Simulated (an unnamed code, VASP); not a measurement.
One calculation of P, two programs

```xyz
2
Lattice="-1.6408 2.4397 1.8868 1.6408 -2.4397 1.8868 1.6408 2.4397 -1.8868" Properties=species:S:1:pos:R:3 pbc="T T T"
P     0.0000    3.6596    0.2012
P     1.6408   -1.2199    1.6857
```

Change from the starting cell: strain -0.030 along x and y, +0.015 along z, atoms carried along.

Alike in both runs: task single point; functional r2SCAN; k mesh 18 × 18 × 18; occupations gaussian, width 0.15 eV; no spin polarisation.

|  | VASP | unnamed code |
| --- | --- | --- |
| version | VASP 6.6.1 | unnamed code |
| potentials or method | VASP PAW PBE potentials, release 64 (P) | scalar-relativistic, plane waves, PAW |
| plane-wave cutoff (eV) | 520 | 500 |
| valence electrons in the cell | 10 | 10 |

|  | VASP | unnamed code | unnamed code less VASP |
| --- | --- | --- | --- |
| gap on the k mesh at the Fermi level (eV) | none | none | - |
| pressure (GPa) | 6.8 | 7.5 | +0.68 |
| traceless stress, the component that is largest in VASP (GPa) | -5.38 | -5.25 | +0.130 |
| rms of the force components (eV/Å) | 0.113 | 0.178 | +0.0652 |

VASP's potentials were made for PBE, not for r2SCAN. Atom by atom the forces differ by 0.065 eV/Å (rms over components). A gap of «none» marks a metal or a gap that the smearing closes.

Time and hardware:

|  | VASP | unnamed code |
| --- | --- | --- |
| wall time | not given | 39 s |
| run on | 1 core | 1 thread |
| processor | Intel Xeon 8259CL | Intel Xeon Platinum 8259CL (Skylake/Cascade Lake) |
| launch command | `mpirun -np 1 vasp_std > vasp.out` | `dft run input.yaml --threads 1 --pin off --max-ram 2560MiB --backend cpu --events-out ev --progress --plain --runs-dir out` |

Each run was timed once on a shared host, so it is rough. A time includes anything else that the run computed. The unnamed code was a development build. These times show the scale of the cost.
